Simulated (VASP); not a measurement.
# MgO (Fm-3m) in VASP: further runs

Runs on MgO. Level: r2SCAN. Tasks: single point.

Everything below comes from runs of VASP 6.6.1. Logs are shortened: lines on timing, memory, paths and dates and some standing lists are left out, and cuts for length are marked.

**1. The cell of the first run**

Symmetry: Fm-3m, No. 225, cubic system. The conventional cell has a = 4.056 Å, b = 4.056 Å, c = 4.056 Å, α = 90.00°, β = 90.00°, γ = 90.00°. Mg (site symmetry m-3m) has 6 O at 2.03 Å within 2.7 Å. Within 2.7 Å of O (site symmetry m-3m) lie 6 Mg at 2.03 Å.

**2. Single point, r2SCAN**

POSCAR

```
MgO
1.0
    0.0000000000      2.0277539227      2.0277539227
    2.0277539227      0.0000000000      2.0277539227
    2.0277539227      2.0277539227      0.0000000000
Mg O
1 1
Direct
    0.0000000000      0.0000000000      0.0000000000
    0.5000000000      0.5000000000      0.5000000000
```

INCAR.step1

```
PREC     = Accurate       # precision mode
ENCUT    = 660            # plane-wave cutoff, eV
ISMEAR   = 0              # smearing method
SIGMA    = 0.1            # smearing width, eV
LREAL    = F              # projectors in reciprocal space
LASPH    = T              # aspherical terms in the spheres
NELM     = 120            # most SCF steps
NBANDS   = 11             # bands
GGA      = PE             # functional
ALGO     = Normal         # electronic algorithm
EDIFF    = 1E-5           # SCF threshold, eV
LWAVE    = T              # write WAVECAR
LCHARG   = F              # write CHGCAR
GGA_COMPAT= F
```

INCAR.step2

```
PREC     = Accurate       # precision mode
ENCUT    = 660            # plane-wave cutoff, eV
EDIFF    = 1E-6           # SCF threshold, eV
ISMEAR   = 0              # smearing method
SIGMA    = 0.1            # smearing width, eV
LREAL    = F              # projectors in reciprocal space
LASPH    = T              # aspherical terms in the spheres
NELM     = 120            # most SCF steps
ALGO     = Normal         # electronic algorithm
ISIF     = 2              # what is computed and relaxed
LWAVE    = F              # write WAVECAR
LCHARG   = F              # write CHGCAR
METAGGA  = R2SCAN         # meta-GGA
LMIXTAU  = T            
NBANDS   = 11             # bands
ISTART   = 1            
GGA_COMPAT= F
```

KPOINTS

```
regular mesh
0
Gamma
  8 8 8
```

Potentials or basis: VASP PAW PBE potentials, release 64 (Mg, O).

Launch:

```console
$ cat potpaw_PBE.64/Mg/POTCAR potpaw_PBE.64/O/POTCAR > POTCAR
$ cp INCAR.step1 INCAR
$ mpirun -np 1 vasp_std > vasp.out
$ cp INCAR.step2 INCAR
$ mpirun -np 1 vasp_std > vasp.out
```

OUTCAR:

```text
PREC = Accurate
   ENCUT = 660
   EDIFF = 1E-6
   ISMEAR = 0
   LREAL = F
   LASPH = T
   NELM = 120
   ISIF = 2
   METAGGA = R2SCAN
   ISTART = 1

 ion  position               nearest neighbor table
   1  0.000  0.000  0.000-   2 2.03   2 2.03   2 2.03   2 2.03   2 2.03   2 2.03
   2  0.500  0.500  0.500-   1 2.03   1 2.03   1 2.03   1 2.03   1 2.03   1 2.03

  LATTYP: Found a face centered cubic cell.
 ALAT       =     4.0555078454

  Lattice vectors:

 A1 = (   0.0000000000,   2.0277539227,   2.0277539227)
 A2 = (   2.0277539227,   0.0000000000,   2.0277539227)
 A3 = (   2.0277539227,   2.0277539227,   0.0000000000)

Analysis of symmetry for initial positions (statically):
=====================================================================
 Subroutine PRICEL returns:
 Original cell was already a primitive cell.

 Routine SETGRP: Setting up the symmetry group for a
 face centered cubic supercell.

 Subroutine GETGRP returns: Found 48 space group operations
 (whereof 48 operations were pure point group operations)
 out of a pool of 48 trial point group operations.

The static configuration has the point symmetry O_h .

Analysis of symmetry for dynamics (positions and initial velocities):
=====================================================================
 Subroutine PRICEL returns:
 Original cell was already a primitive cell.

 Routine SETGRP: Setting up the symmetry group for a
 face centered cubic supercell.

 Subroutine GETGRP returns: Found 48 space group operations
 (whereof 48 operations were pure point group operations)
 out of a pool of 48 trial point group operations.

The dynamic configuration has the point symmetry O_h .

 Subroutine INISYM returns: Found 48 space group operations
 (whereof 48 operations are pure point group operations),
 and found     1 'primitive' translations

----------------------------------------------------------------------------------------

                                     Primitive cell

  volume of cell :      16.6754

  direct lattice vectors                    reciprocal lattice vectors
     0.000000000  2.027753923  2.027753923    -0.246578243  0.246578243  0.246578243
     2.027753923  0.000000000  2.027753923     0.246578243 -0.246578243  0.246578243
     2.027753923  2.027753923  0.000000000     0.246578243  0.246578243 -0.246578243

  length of vectors
     2.867677099  2.867677099  2.867677099     0.427086045  0.427086045  0.427086045

  position of ions in fractional coordinates (direct lattice)
     0.000000000  0.000000000  0.000000000
     0.500000000  0.500000000  0.500000000

  ion indices of the primitive-cell ions
   primitive index   ion index
                 1           1
                 2           2

----------------------------------------------------------------------------------------

 KPOINTS: regular mesh

Automatic generation of k-mesh.
 Grid dimensions read from file:
 generate k-points for:    8    8    8

 Generating k-lattice:

  Cartesian coordinates                     Fractional coordinates (reciprocal lattice)
    -0.030822280  0.030822280  0.030822280     0.125000000  0.000000000  0.000000000
     0.030822280 -0.030822280  0.030822280     0.000000000  0.125000000  0.000000000
     0.030822280  0.030822280 -0.030822280     0.000000000  0.000000000  0.125000000

  Length of vectors
     0.053385756  0.053385756  0.053385756

  Shift w.r.t. Gamma in fractional coordinates (k-lattice)
     0.000000000  0.000000000  0.000000000

 Subroutine IBZKPT returns following result:
 ===========================================

 Found     29 irreducible k-points:

 Following reciprocal coordinates:
            Coordinates               Weight
  0.000000  0.000000  0.000000      1.000000
  0.125000  0.000000  0.000000      8.000000
  0.250000  0.000000  0.000000      8.000000
  0.375000  0.000000  0.000000      8.000000
  0.500000  0.000000  0.000000      4.000000
  0.125000  0.125000  0.000000      6.000000
[... 16 lines left out ...]
  0.500000  0.250000  0.125000     48.000000
 -0.375000  0.250000  0.125000     24.000000
 [... further k-points ...]
   k-points           NKPTS =     29   k-points in BZ     NKDIM =     29   number of bands    NBANDS=     11
   number of dos      NEDOS =    301   number of ions     NIONS =      2
   total plane-waves  NPLWV =  13824
   dimension x,y,z NGX =    24 NGY =   24 NGZ =   24
   dimension x,y,z NGXF=    48 NGYF=   48 NGZF=   48
   ions per type =               1   1
   NGX,Y,Z   is equivalent  to a cutoff of  13.91, 13.91, 13.91 a.u.
   NGXF,Y,Z  is equivalent  to a cutoff of  27.83, 27.83, 27.83 a.u.
 SYSTEM =  unknown system
   PREC   = accura    normal or accurate (medium, high low for compatibility)
   ISTART =      1    job   : 0-new  1-cont  2-samecut
   ICHARG =      0    charge: 1-file 2-atom 10-const
   ISPIN  =      1    spin polarized calculation?
   LNONCOLLINEAR =      F non collinear calculations
   LSORBIT =      F    spin-orbit coupling
   LASPH  =      T    aspherical Exc in radial PAW
   ENCUT  =  660.0 eV  48.51 Ry    6.96 a.u.   6.01  6.01  6.01*2*pi/ulx,y,z
   NELM   =    120;   NELMIN=  2; NELMDL=  0     # of ELM steps
   EDIFF  = 0.1E-05   stopping-criterion for ELM
   LREAL  =      F    real-space projection
   EDIFFG = 0.1E-04   stopping-criterion for IOM
   NSW    =      0    number of steps for IOM
   IBRION =     -1    ionic relax: 0-MD 1-quasi-New 2-CG
   NFREE  =      0    steps in history (QN), initial steepest desc. (CG)
   ISIF   =      2    stress and relaxation
   ISYM   =      2    0-nonsym 1-usesym 2-fastsym
   POTIM  = 0.5000    time-step for ionic-motion
   TEBEG  =    0.0;   TEEND  =   0.0 temperature during run
   PSTRESS=    0.0 pullay stress
   NELECT =       8.0000    total number of electrons
   NUPDOWN=      -1.0000    fix difference up-down
   EMIN   =  10.00;   EMAX   =-10.00  energy-range for DOS
   EFERMI =   0.00;   METHOD = LEGACY
   ISMEAR =     0;   SIGMA  =   0.10  broadening in eV -4-tet -1-fermi 0-gaus
   EFERMI_NEDOS =   21; number of points for ismear=-14 and -15
   IALGO  =     38    algorithm
   IMIX   =      4    mixing-type and parameters
     AMIX     =   0.40;   BMIX     =  1.00
     AMIX_MAG =   1.60;   BMIX_MAG =  1.00
  volume/ion in A,a.u.               =       8.34        56.27
  Fermi-wavevector in a.u.,A,eV,Ry     =   1.281582  2.421838 22.346906  1.642451
  Thomas-Fermi vector in A             =   2.413943
   LORBIT       =      0    0 simple, 1 ext, 2 COOP (PROOUT), +10 PAW based schemes
   METAGGA = R2SCAN    functional components
   LHFCALC =     F    Hartree Fock is set to
   AEXX    =    0.0000 exact exchange contribution
   IVDW    =     0    specifies the selected vdW correction
   LEPSILON=     F    determine dielectric tensor
   LRPA    =     F    only Hartree local field effects (RPA)
 non-spin polarized calculation
 Gauss-broadening in eV      SIGMA  =   0.10
  energy-cutoff  :      660.00
  volume of cell :       16.68
 maximum number of plane-waves:       660
   NGX = 13   NGY = 13   NGZ = 13

 number of electron       7.9999998 magnetization

 Free energy of the ion-electron system (eV)
  ---------------------------------------------------
  ext. energy  EPLUGINS =         0.00000000
  ---------------------------------------------------
  free energy    TOTEN  =       -16.05703080 eV

  energy without entropy =      -16.05703080  energy(sigma->0) =      -16.05703080

 E-fermi :   4.1133     XC(G=0): -12.1897

 val. band max:        3.6620156829   @ k =   0.0000   0.0000   0.0000
 cond. band min:      10.5059616052   @ k =   0.0000   0.0000   0.0000
 fundamental gap:      6.8439459223
 Fermi energy:         4.1133230211

 k-point     1 :       0.0000    0.0000    0.0000
  band No.  band energies     occupation
      1     -15.1576      2.00000
      2       3.6620      2.00000
      3       3.6620      2.00000
      4       3.6620      2.00000
      5      10.5060      0.00000
      6      21.1665      0.00000
      7      21.1665      0.00000
      8      21.1665      0.00000
      9      25.6536      0.00000
     10      27.5470      0.00000
     11      27.5470      0.00000

 k-point     2 :       0.1250    0.0000    0.0000
  band No.  band energies     occupation
      1     -14.9629      2.00000
      2       2.6813      2.00000
      3       3.5333      2.00000
      4       3.5333      2.00000
      5      11.3999      0.00000
      6      19.4597      0.00000
      7      21.6145      0.00000
      8      21.6145      0.00000
      9      26.7660      0.00000
     10      26.7660      0.00000
     11      28.2345      0.00000

 k-point     3 :       0.2500    0.0000    0.0000
  band No.  band energies     occupation
      1     -14.4538      2.00000
      2       0.7897      2.00000
      3       3.2371      2.00000
      4       3.2371      2.00000
      5      12.8017      0.00000
      6      18.0781      0.00000
      7      22.3834      0.00000
      8      22.3834      0.00000
      9      26.4077      0.00000
     10      26.4077      0.00000
     11      29.1642      0.00000

 k-point     4 :       0.3750    0.0000    0.0000
  band No.  band energies     occupation
      1     -13.8733      2.00000
      2      -0.8360      2.00000
      3       2.9595      2.00000
      4       2.9595      2.00000
      5      13.2692      0.00000
      6      18.3792      0.00000
      7      22.4408      0.00000
      8      22.4408      0.00000
      9      27.8835      0.00000
     10      27.8835      0.00000
     11      28.3031      0.00000
[... 239 lines left out ...]
 k-point    22 :       0.3750    0.2500    0.1250
  band No.  band energies     occupation
      1     -14.0917      2.00000
      2       0.3697      2.00000
      3       2.3394      2.00000
      4       2.9216      2.00000
      5      14.3721      0.00000
      6      16.6367      0.00000
      7      21.2785      0.00000
      8      23.8638      0.00000
      9      24.0630      0.00000
     10      28.8987      0.00000
     11      33.1435      0.00000

 k-point    23 :       0.5000    0.2500    0.1250
  band No.  band energies     occupation
      1     -13.6362      2.00000
      2      -0.4501      2.00000
      3       1.6866      2.00000
      4       2.6268      2.00000
      5      15.1440      0.00000
      6      17.2397      0.00000
      7      20.1206      0.00000
      8      23.5144      0.00000
      9      25.9350      0.00000
     10      29.0587      0.00000
     11      33.2760      0.00000

 k-point    24 :      -0.3750    0.2500    0.1250
  band No.  band energies     occupation
      1     -13.4321      2.00000
      2      -0.8056      2.00000
      3       1.4521      2.00000
      4       2.4911      2.00000
      5      15.1579      0.00000
      6      18.0872      0.00000
      7      19.6990      0.00000
      8      23.2632      0.00000
      9      26.8862      0.00000
     10      28.7981      0.00000
     11      33.3615      0.00000

 [... further k-points ...]
[... 5 lines left out ...]
  --------------------------------------------------------------------------------------
  -------------------------------------------------------------------------------------
  Total        2.1919187      2.1919187      2.1919187      0.0000000      0.0000000      0.0000000
  in kB      210.6004415    210.6004415    210.6004415      0.0000000      0.0000000      0.0000000
  external PRESSURE =     210.6004415 kB  Pullay stress =       0.0000000 kB

 VOLUME and BASIS-vectors are now :
 -----------------------------------------------------------------------------
  energy-cutoff  :      660.00
  volume of cell :       16.68
      direct lattice vectors                 reciprocal lattice vectors
     0.000000000  2.027753923  2.027753923    -0.246578243  0.246578243  0.246578243
     2.027753923  0.000000000  2.027753923     0.246578243 -0.246578243  0.246578243
     2.027753923  2.027753923  0.000000000     0.246578243  0.246578243 -0.246578243

 POSITION                                       TOTAL-FORCE (eV/Angst)
 -----------------------------------------------------------------------------------
      0.00000      0.00000      0.00000         0.000000      0.000000      0.000000
      2.02775      2.02775      2.02775        -0.000000     -0.000000     -0.000000
 -----------------------------------------------------------------------------------
    total drift:                               -0.000000     -0.000000      0.000000

  FREE ENERGIE OF THE ION-ELECTRON SYSTEM (eV)
  ---------------------------------------------------
  free  energy   TOTEN  =       -16.0570307961 eV

  energy  without entropy=      -16.0570307961  energy(sigma->0) =      -16.05703080
```

Run time: 20 s. Hardware: 1 thread of Intel Xeon 8481C, shared host; peak memory 0.15 GiB.

What came out:

| Property | Result |
| --- | --- |
| Free energy | -16.0570 eV |
| Pressure | 21.1 GPa |
| Band gap on the k mesh | 6.84 eV |

Levels at points of the mesh, in eV from the valence-band top:
| k point | band 1 | band 2 | band 3 | band 4 | band 5 | band 6 | band 7 | band 8 | band 9 |
| --- | --- | --- | --- | --- | --- | --- | --- | --- | --- |
| (0.00, 0.00, 0.00) | -18.82 | 0.00 | 0.00 | 0.00 | 6.84 | 17.50 | 17.50 | 17.50 | 21.99 |
| (0.50, 0.00, 0.00) | -17.27 | -5.14 | -0.81 | -0.81 | 9.59 | 15.20 | 18.66 | 18.66 | 24.26 |
| (0.50, 0.50, 0.00) | -16.98 | -4.59 | -1.54 | -1.54 | 10.17 | 12.41 | 15.62 | 22.26 | 22.26 |

Caveat: the cell stands under pressure; the PAW data sets were made with another functional, which shifts forces and pressure a little.

**3. Single point, r2SCAN**

This run uses another cell than the first one, of 9.07 Å³/atom.

POSCAR

```
MgO
1.0
    0.0000000000      2.0850994539      2.0850994539
    2.0850994539      0.0000000000      2.0850994539
    2.0850994539      2.0850994539      0.0000000000
Mg O
1 1
Direct
    0.0000000000      0.0000000000      0.0000000000
    0.5000000000      0.5000000000      0.5000000000
```

INCAR.step1

```
SYSTEM = MgO
ALGO = Normal
EDIFF = 1E-5
ENCUT = 660
GGA = PE
GGA_COMPAT = .FALSE.
ISMEAR = 0
LASPH = .TRUE.
LCHARG = .FALSE.
LREAL = .FALSE.
LWAVE = .TRUE.
NBANDS = 11
NELM = 120
PREC = Accurate
SIGMA = 0.02
```

INCAR.step2

```
SYSTEM = MgO
ALGO = Normal
EDIFF = 1E-6
ENCUT = 660
GGA_COMPAT = .FALSE.
ISIF = 2
ISMEAR = 0
ISTART = 1
LASPH = .TRUE.
LCHARG = .TRUE.
LELF = .TRUE.
LMIXTAU = .TRUE.
LREAL = .FALSE.
LVHAR = .TRUE.
LWAVE = .FALSE.
METAGGA = R2SCAN
NBANDS = 11
NELM = 120
PREC = Accurate
SIGMA = 0.02
```

KPOINTS

```
k-points
0
G
  10 10 10
  0 0 0
```

Potentials or basis: VASP PAW PBE potentials, release 64 (Mg, O).

Launch:

```console
$ cat potpaw_PBE.64/Mg/POTCAR potpaw_PBE.64/O/POTCAR > POTCAR
$ cp INCAR.step1 INCAR
$ mpirun -np 1 vasp_std > vasp.out
$ cp INCAR.step2 INCAR
$ mpirun -np 1 vasp_std > vasp.out
```

It took 56 s on 1 thread of Intel Xeon 8481C, shared host; peak memory 0.17 GiB.

Results (log left out):

* Free energy: -16.1644 eV
* Pressure: 2.8 GPa
* Band gap on the k mesh: 5.92 eV

Levels at points of the mesh, in eV from the valence-band top:
```
           k point  band 1  band 2  band 3  band 4  band 5  band 6  band 7  band 8
(0.00, 0.00, 0.00)  -18.35    0.00    0.00    0.00    5.92   17.02   17.02   17.02
(0.50, 0.00, 0.00)  -17.03   -4.74   -0.71   -0.71    9.01   14.17   17.75   17.75
(0.50, 0.50, 0.00)  -16.77   -4.22   -1.42   -1.42   10.08   11.41   14.63   20.85
```

Caveat: the PAW data sets were made with another functional, which shifts forces and pressure a little. r2SCAN opens gaps a little over a GGA but as a rule still falls short of measured ones.

(Continued in part 2 of 2.)
